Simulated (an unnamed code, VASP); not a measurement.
**Mg5CdO6: VASP beside the unnamed code**

```xyz
12
Lattice="3.1006 -0.0005 -0.0003 -0.0005 3.1005 -0.0002 -0.0013 -0.0008 13.0911" Properties=species:S:1:pos:R:3 pbc="T T T"
Mg    0.0000    0.0000    0.0000
Mg    1.5499    1.5499    2.0820
Mg   -0.0003   -0.0002    4.1971
Mg   -0.0011   -0.0006    8.8940
Mg    1.5488    1.5492   11.0088
Cd    1.5494    1.5495    6.5454
O    -0.0002   -0.0001    2.0903
O     1.5498    1.5498    4.1583
O    -0.0007   -0.0004    6.5453
O     1.5489    1.5494    8.9324
O    -0.0013   -0.0007   11.0007
O     1.5500    1.5500   -0.0002
```

Change from the starting cell: cell x1, atoms moved at random (sigma 0.15 Å) and cell strained at random (1.5 %), then relaxed without symmetry.

Alike in both runs: functional PBE; k mesh 4 × 4 × 1; occupations gaussian, width 0.1 eV; no spin polarisation.

The unnamed code relaxed the structure, and its values are those at the end. VASP's run is a single point on that final structure, the one shown.

|  | VASP | unnamed code |
| --- | --- | --- |
| version | VASP 6.6.1 | unnamed code |
| potentials or method | VASP PAW PBE potentials, release 64 (Mg, Cd, O) | scalar-relativistic, plane waves, PAW |
| plane-wave cutoff (eV) | 520 | 420 |
| valence electrons in the cell | 58 | 106 |

```tsv
	VASP	unnamed code	unnamed code less VASP
gap on the k mesh at the Fermi level (eV)	1.41	1.43	+0.015
least direct gap on the mesh (eV)	2.76	2.79	+0.029
pressure (GPa)	-0.1	-0.1	+0.08
rms of the force components (eV/Å)	0.013	0.004	-0.0096
```

With one functional, cell and mesh, what is left measures potentials, basis and numerics. VASP's potentials hold 58 valence electrons a cell and the unnamed code's 106, so a difference there can come from the potentials and not from the codes.

The k mesh is coarse, so the values compare programs but aren't converged.

Run times:

|  | VASP | unnamed code |
| --- | --- | --- |
| wall time | not given | 19 s |
| run on | 1 core | 4 threads |
| processor | AMD EPYC 9R45 (Zen 5) | Intel Xeon Platinum 8259CL (Skylake/Cascade Lake) |
| launch command | `mpirun -np 1 vasp_std > vasp.out` | `dft run input.yaml --threads 4 --pin off --max-ram 8192MiB --backend cpu --events-out ev --progress --plain --runs-dir out` |

Each run was timed once on a host shared with other jobs, which can slow it. The unnamed code's time covers its whole relaxation, of 8 steps. The unnamed code was a development build. These times show the scale of the cost.
